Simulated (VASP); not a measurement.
# AlN in VASP: single point with r2SCAN

Aim: the single point of AlN with r2SCAN.

All numbers are computed with VASP 6.6.1; they aren't measurements. Logs are shortened: lines on timing, memory, paths and dates and some standing lists are left out, and cuts for length are marked.

**1. The cell of the first run**

The cell holds a slab with vacuum, 2 atoms: a = 3.258 Å, b = 3.258 Å, c = 28.000 Å, α = 90.00°, β = 90.00°, γ = 120.00°.

**2. Single point, r2SCAN**

POSCAR reads:

```
AlN
1.0
    3.2583480477      0.0000000000      0.0000000000
   -1.6291740239      2.8218121837      0.0000000000
    0.0000000000      0.0000000000     28.0000000000
Al N
1 1
Direct
    0.3333333333      0.6666666667      0.5068571429
    0.6666666667      0.3333333333      0.4931428571
```

INCAR.step1 reads:

```
SYSTEM = AlN
  PREC = Accurate
  ENCUT = 580
  ISMEAR = 0
  SIGMA = 0.1
  LREAL = .False.
  LASPH = .True.
  NELM = 120
  LDIPOL = .True.
  IDIPOL = 3
  DIPOL = 0.5 0.5 0.500
  NBANDS = 11
  GGA = PE
  ALGO = Normal
  EDIFF = 1E-5
  LWAVE = .True.
  LCHARG = .False.
  GGA_COMPAT = .False.
  NELMDL = -8
```

INCAR.step2 reads:

```
SYSTEM = AlN
  PREC = Accurate
  ENCUT = 580
  EDIFF = 1E-6
  ISMEAR = 0
  SIGMA = 0.1
  LREAL = .False.
  LASPH = .True.
  NELM = 120
  ALGO = Normal
  ISIF = 2
  LWAVE = .False.
  LCHARG = .True.
  LDIPOL = .True.
  IDIPOL = 3
  DIPOL = 0.5 0.5 0.500
  METAGGA = R2SCAN
  LMIXTAU = .True.
  LELF = .True.
  LVHAR = .True.
  LVACPOTAV = .True.
  NBANDS = 11
  ISTART = 1
  GGA_COMPAT = .False.
```

KPOINTS reads:

```
Automatic mesh
0
Gamma
  6 6 1
  0 0 0
```

Potentials or basis: VASP PAW PBE potentials, release 64 (Al, N).

Launch:

```
$ cat potpaw_PBE.64/Al/POTCAR potpaw_PBE.64/N/POTCAR > POTCAR
$ cp INCAR.step1 INCAR
$ mpirun -np 1 vasp_std > vasp.out
$ cp INCAR.step2 INCAR
$ mpirun -np 1 vasp_std > vasp.out
```

OUTCAR:

```text
SYSTEM = AlN
   PREC = Accurate
   ENCUT = 580
   EDIFF = 1E-6
   ISMEAR = 0
   LREAL = .False.
   LASPH = .True.
   NELM = 120
   ISIF = 2
   METAGGA = R2SCAN
   ISTART = 1

 ion  position               nearest neighbor table
   1  0.333  0.667  0.507-   2 1.92   2 1.92   2 1.92
   2  0.667  0.333  0.493-   1 1.92   1 1.92   1 1.92

  LATTYP: Found a hexagonal cell.
 ALAT       =     3.2583480477
 C/A-ratio  =     8.5933115769

  Lattice vectors:

 A1 = (   3.2583480477,   0.0000000000,   0.0000000000)
 A2 = (  -1.6291740239,   2.8218121837,   0.0000000000)
 A3 = (   0.0000000000,   0.0000000000,  28.0000000000)

Analysis of symmetry for initial positions (statically):
=====================================================================
 Subroutine PRICEL returns:
 Original cell was already a primitive cell.

 Routine SETGRP: Setting up the symmetry group for a
 hexagonal supercell.

 Subroutine GETGRP returns: Found  6 space group operations
 (whereof  6 operations were pure point group operations)
 out of a pool of 24 trial point group operations.

The static configuration has the point symmetry C_3v.

Analysis of symmetry for dynamics (positions and initial velocities):
=====================================================================
 Subroutine PRICEL returns:
 Original cell was already a primitive cell.

 Routine SETGRP: Setting up the symmetry group for a
 hexagonal supercell.

 Subroutine GETGRP returns: Found  6 space group operations
 (whereof  6 operations were pure point group operations)
 out of a pool of 24 trial point group operations.

The dynamic configuration has the point symmetry C_3v.

 Subroutine INISYM returns: Found  6 space group operations
 (whereof  6 operations are pure point group operations),
 and found     1 'primitive' translations

----------------------------------------------------------------------------------------

                                     Primitive cell

  volume of cell :     257.4445

  direct lattice vectors                    reciprocal lattice vectors
     3.258348048  0.000000000  0.000000000     0.306903985  0.177191098  0.000000000
    -1.629174024  2.821812184  0.000000000     0.000000000  0.354382197  0.000000000
     0.000000000  0.000000000 28.000000000     0.000000000  0.000000000  0.035714286

  length of vectors
     3.258348048  3.258348048 28.000000000     0.354382197  0.354382197  0.035714286

  position of ions in fractional coordinates (direct lattice)
     0.333333333  0.666666667  0.506857143
     0.666666667  0.333333333  0.493142857

  ion indices of the primitive-cell ions
   primitive index   ion index
                 1           1
                 2           2

----------------------------------------------------------------------------------------

 KPOINTS: Automatic mesh

Automatic generation of k-mesh.
 Grid dimensions read from file:
 generate k-points for:    6    6    1

 Generating k-lattice:

  Cartesian coordinates                     Fractional coordinates (reciprocal lattice)
     0.051150664  0.029531850  0.000000000     0.166666667  0.000000000  0.000000000
     0.000000000  0.059063699  0.000000000     0.000000000  0.166666667  0.000000000
     0.000000000  0.000000000  0.035714286     0.000000000  0.000000000  1.000000000

  Length of vectors
     0.059063699  0.059063699  0.035714286

  Shift w.r.t. Gamma in fractional coordinates (k-lattice)
     0.000000000  0.000000000  0.000000000

 Subroutine IBZKPT returns following result:
 ===========================================

 Found      7 irreducible k-points:

 Following reciprocal coordinates:
            Coordinates               Weight
  0.000000  0.000000  0.000000      1.000000
  0.166667 -0.000000  0.000000      6.000000
  0.333333 -0.000000  0.000000      6.000000
  0.500000 -0.000000  0.000000      3.000000
  0.166667  0.166667  0.000000      6.000000
  0.333333  0.166667  0.000000     12.000000
  0.333333  0.333333  0.000000      2.000000
   k-points           NKPTS =      7   k-points in BZ     NKDIM =      7   number of bands    NBANDS=     11
   number of dos      NEDOS =    301   number of ions     NIONS =      2
   total plane-waves  NPLWV = 175616
   dimension x,y,z NGX =    28 NGY =   28 NGZ =  224
   dimension x,y,z NGXF=    56 NGYF=   56 NGZF=  448
   ions per type =               1   1
   NGX,Y,Z   is equivalent  to a cutoff of  14.29, 14.29, 13.30 a.u.
   NGXF,Y,Z  is equivalent  to a cutoff of  28.57, 28.57, 26.60 a.u.
 SYSTEM =  AlN
   PREC   = accura    normal or accurate (medium, high low for compatibility)
   ISTART =      1    job   : 0-new  1-cont  2-samecut
   ICHARG =      0    charge: 1-file 2-atom 10-const
   ISPIN  =      1    spin polarized calculation?
   LNONCOLLINEAR =      F non collinear calculations
   LSORBIT =      F    spin-orbit coupling
   LASPH  =      T    aspherical Exc in radial PAW
   ENCUT  =  580.0 eV  42.63 Ry    6.53 a.u.   6.40  6.40 54.98*2*pi/ulx,y,z
   NELM   =    120;   NELMIN=  2; NELMDL=  0     # of ELM steps
   EDIFF  = 0.1E-05   stopping-criterion for ELM
   LREAL  =      F    real-space projection
   EDIFFG = 0.1E-04   stopping-criterion for IOM
   NSW    =      0    number of steps for IOM
   IBRION =     -1    ionic relax: 0-MD 1-quasi-New 2-CG
   NFREE  =      0    steps in history (QN), initial steepest desc. (CG)
   ISIF   =      2    stress and relaxation
   ISYM   =      2    0-nonsym 1-usesym 2-fastsym
   POTIM  = 0.5000    time-step for ionic-motion
   TEBEG  =    0.0;   TEEND  =   0.0 temperature during run
   PSTRESS=    0.0 pullay stress
   NELECT =       8.0000    total number of electrons
   NUPDOWN=      -1.0000    fix difference up-down
   EMIN   =  10.00;   EMAX   =-10.00  energy-range for DOS
   EFERMI =   0.00;   METHOD = LEGACY
   ISMEAR =     0;   SIGMA  =   0.10  broadening in eV -4-tet -1-fermi 0-gaus
   EFERMI_NEDOS =   21; number of points for ismear=-14 and -15
   IALGO  =     38    algorithm
   IMIX   =      4    mixing-type and parameters
     AMIX     =   0.40;   BMIX     =  1.00
     AMIX_MAG =   1.60;   BMIX_MAG =  1.00
  volume/ion in A,a.u.               =     128.72       868.66
  Fermi-wavevector in a.u.,A,eV,Ry     =   0.514688  0.972618  3.604227  0.264903
  Thomas-Fermi vector in A             =   1.529768
   LORBIT       =      0    0 simple, 1 ext, 2 COOP (PROOUT), +10 PAW based schemes
   METAGGA = R2SCAN    functional components
   LHFCALC =     F    Hartree Fock is set to
   AEXX    =    0.0000 exact exchange contribution
   IVDW    =     0    specifies the selected vdW correction
   LEPSILON=     F    determine dielectric tensor
   LRPA    =     F    only Hartree local field effects (RPA)
 non-spin polarized calculation
 Gauss-broadening in eV      SIGMA  =   0.10
  energy-cutoff  :      580.00
  volume of cell :      257.44
 maximum number of plane-waves:      8231
 NGX is ok and might be reduce to    28
   NGX = 13   NGY = 13   NGZ =109

 number of electron       8.0000000 magnetization

 dipolmoment           0.000000      0.000000     -0.121556 electrons x Angstroem

 Free energy of the ion-electron system (eV)
  ---------------------------------------------------
  ext. energy  EPLUGINS =         0.00000000
  ---------------------------------------------------
  free energy    TOTEN  =       -17.26117667 eV

  energy without entropy =      -17.26117667  energy(sigma->0) =      -17.26117667

 E-fermi :  -4.2914     XC(G=0):  -1.4597

 val. band max:       -4.7738816520   @ k =   0.3333   0.3333   0.0000
 cond. band min:      -2.4441600284   @ k =   0.0000   0.0000   0.0000
 fundamental gap:      2.3297216236
 Fermi energy:        -4.2913991805

 k-point     1 :       0.0000    0.0000    0.0000
  band No.  band energies     occupation
      1     -18.7494      2.00000
      2      -7.1163      2.00000
      3      -5.2860      2.00000
      4      -5.2859      2.00000
      5      -2.4442      0.00000
      6      -0.1419      0.00000
      7       0.3227      0.00000
      8       1.1108      0.00000
      9       1.9301      0.00000
     10       2.4017      0.00000
     11       2.5837      0.00000

 k-point     2 :       0.1667   -0.0000    0.0000
  band No.  band energies     occupation
      1     -18.5081      2.00000
      2      -6.9681      2.00000
      3      -6.3041      2.00000
      4      -5.4967      2.00000
      5      -1.8131      0.00000
      6       0.4183      0.00000
      7       0.9117      0.00000
      8       1.7107      0.00000
      9       2.3698      0.00000
     10       2.9769      0.00000
     11       3.0277      0.00000

 k-point     3 :       0.3333   -0.0000    0.0000
  band No.  band energies     occupation
      1     -17.9550      2.00000
      2      -8.4507      2.00000
      3      -5.8758      2.00000
      4      -5.7112      2.00000
      5      -0.9218      0.00000
      6       1.9454      0.00000
      7       2.0555      0.00000
      8       2.4626      0.00000
      9       3.3100      0.00000
     10       4.0156      0.00000
     11       4.3284      0.00000

 k-point     4 :       0.5000   -0.0000    0.0000
  band No.  band energies     occupation
      1     -17.6291      2.00000
      2      -9.2501      2.00000
      3      -6.0483      2.00000
      4      -5.0707      2.00000
      5      -0.5730      0.00000
      6       1.0607      0.00000
      7       3.8938      0.00000
      8       4.4793      0.00000
      9       4.7437      0.00000
     10       4.9147      0.00000
     11       5.2830      0.00000

 k-point     5 :       0.1667    0.1667    0.0000
  band No.  band energies     occupation
      1     -18.1060      2.00000
      2      -7.8635      2.00000
      3      -6.1001      2.00000
      4      -5.9590      2.00000
      5      -1.0877      0.00000
      6       1.4677      0.00000
      7       1.9768      0.00000
      8       2.8087      0.00000
      9       2.9697      0.00000
     10       3.8590      0.00000
     11       3.9662      0.00000

 k-point     6 :       0.3333    0.1667    0.0000
  band No.  band energies     occupation
      1     -17.6401      2.00000
      2      -8.8325      2.00000
      3      -6.7953      2.00000
      4      -5.1060      2.00000
      5      -0.4289      0.00000
      6       2.0653      0.00000
      7       3.4657      0.00000
      8       3.8945      0.00000
      9       4.3643      0.00000
     10       4.8207      0.00000
     11       5.5522      0.00000

 k-point     7 :       0.3333    0.3333    0.0000
  band No.  band energies     occupation
      1     -17.4764      2.00000
      2      -8.4116      2.00000
      3      -7.9771      2.00000
      4      -4.7739      2.00000
      5       0.0081      0.00000
      6       2.0901      0.00000
      7       4.3306      0.00000
      8       4.8261      0.00000
      9       6.0382      0.00000
     10       6.0990      0.00000
     11       6.3053      0.00000

------------------------ aborting loop because EDIFF is reached ----------------------------------------

  FORCE on cell =-STRESS in cart. coord.  units (eV):
  Direction    XX          YY          ZZ          XY          YZ          ZX
  --------------------------------------------------------------------------------------
  -------------------------------------------------------------------------------------
  Total       -5.0093304     -5.0093304     -1.0282867      0.0000000      0.0000000     -0.0000000
  in kB      -31.1750135    -31.1750135     -6.3994283      0.0000000      0.0000000     -0.0000000
  external PRESSURE =     -22.9164851 kB  Pullay stress =       0.0000000 kB

 VOLUME and BASIS-vectors are now :
 -----------------------------------------------------------------------------
  energy-cutoff  :      580.00
  volume of cell :      257.44
      direct lattice vectors                 reciprocal lattice vectors
     3.258348048  0.000000000  0.000000000     0.306903985  0.177191098  0.000000000
    -1.629174024  2.821812184  0.000000000     0.000000000  0.354382197  0.000000000
     0.000000000  0.000000000 28.000000000     0.000000000  0.000000000  0.035714286

 POSITION                                       TOTAL-FORCE (eV/Angst)
 -----------------------------------------------------------------------------------
     -0.00000      1.88121     14.19200        -0.000000      0.000000     -2.674239
      1.62917      0.94060     13.80800         0.000000     -0.000000      2.674239
 -----------------------------------------------------------------------------------
    total drift:                               -0.000000     -0.000000      0.000026

  FREE ENERGIE OF THE ION-ELECTRON SYSTEM (eV)
  ---------------------------------------------------
  free  energy   TOTEN  =       -17.2611766663 eV

  energy  without entropy=      -17.2611766663  energy(sigma->0) =      -17.26117667

 vacuum level on the upper side and lower side of the slab        -0.226         2.166
```

Run time: 3.9 min. Hardware: 1 thread of Intel Xeon 8481C, shared host; peak memory 0.45 GiB.

What came out:

- Free energy: -17.2612 eV
- Largest force: 2.674 eV/Å
- Band gap on the k mesh: 2.33 eV (least direct gap 2.84 eV)

Forces on the atoms (eV/Å):
```
Al   0.000  0.000 -2.674
N    0.000  0.000  2.674
```

Caveat: the PAW data sets were made with another functional, which shifts forces and pressure a little.
